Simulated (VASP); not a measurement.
Write the native input for VASP 6.6.1 that does the following.

* Task: single point
* Functional: PBE
* Dispersion: D3(BJ)
* Potentials or basis: VASP PAW PBE potentials, release 64 (Hf_pv, O)
* Cutoff: 520 eV
* k mesh: 9 × 9 × 1
* Occupations: gaussian, width 0.1 eV
* Spin: no spin polarisation
* Dipole correction: yes
* Further INCAR settings: ALGO = Normal; EDIFF = 1e-06; NBANDS = 18; NELMDL = -8

The structure of HfO2 lies in POSCAR:

```
HfO2
1.0
    3.2426484686      0.0000000000      0.0000000000
   -1.6213242343      2.8082159493      0.0000000000
    0.0000000000      0.0000000000     32.0000000000
Hf O
1 2
Direct
    0.0000000000      0.0000000000      0.5000000000
    0.3333333333      0.6666666667      0.5304136562
    0.6666666667      0.3333333333      0.4695863438
```

The input as run:

INCAR

```
SYSTEM = HfO2
  PREC = Accurate
  ENCUT = 520
  EDIFF = 1E-6
  ISMEAR = 0
  SIGMA = 0.1
  LREAL = .FALSE.
  LASPH = .TRUE.
  NELM = 120
  ALGO = Normal
  ISIF = 2
  LWAVE = .FALSE.
  LCHARG = .FALSE.
  LDIPOL = .TRUE.
  IDIPOL = 3
  DIPOL = 0.5 0.5 0.500
  GGA = PE
  IVDW = 12
  NBANDS = 18
  GGA_COMPAT = .FALSE.
  NELMDL = -8
```

KPOINTS

```
Automatic mesh
0
G
  9 9 1
  0 0 0
```

Potentials or basis: VASP PAW PBE potentials, release 64 (Hf_pv, O).

Run with:

```bash
$ cat potpaw_PBE.64/Hf_pv/POTCAR potpaw_PBE.64/O/POTCAR > POTCAR
$ mpirun -np 1 vasp_std > vasp.out
```

Results of the run:

```
Largest force              : 0.200 eV/Å
Band gap on the k mesh     : 4.88 eV (least direct gap 5.08 eV)
Dispersion energy per atom : -0.107 eV
```

Caveat: spin-orbit coupling is left out, which moves the levels of the heavy elements.

Run time: 98 s on 1 thread of Intel Xeon 8481C (shared host), peak memory 0.4 GiB.
